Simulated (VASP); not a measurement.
Runs of VASP 6.6.1 on ZrS2. The cells are those of the table. 

```csv
cell,smearing,gap on the mesh (eV),pressure (GPa),largest force (eV/Å)
"a = 8.810 Å, angles 60.0°, 24 atoms",fermi-dirac 0.146 eV,(a),0.9,(b)
"a = 8.848 Å, angles 60.0°, 24 atoms",fermi-dirac 0.026 eV,0.07,-3.0,1.28
"a = 8.819 Å, angles 60.0°, 24 atoms",fermi-dirac 0.146 eV,0.22,0.7,2.99
"a = 8.841 Å, angles 60.0°, 24 atoms",fermi-dirac 0.146 eV,0.07,-1.2,(c)
```

Alike in all rows: task single point; level PBEsol; potentials or basis VASP PAW PBE potentials, release 64 (Zr_sv, S); no spin polarisation; k mesh 2 × 2 × 2; cutoff (eV) 520.

Estimate the missing entries.

(a) 0.46; (b) 2.89; (c) 4.87.

Caveats: all runs use coarse meshes; the PAW data sets were made with another functional, which shifts forces and pressure a little.

A k mesh can miss the band edges, and the runs leave out spin-orbit coupling on Zr.

Run times: 4 timed runs behind this (PBEsol single point; inputs of 24 atoms) took 14 to 20 min of wall time each, on one MPI rank of AMD EPYC 9R45 (Zen 5) or Intel Xeon Platinum 8488C (Sapphire Rapids). Launch command: `mpirun -np 1 vasp_std > vasp.out`. The hosts were shared with other jobs.
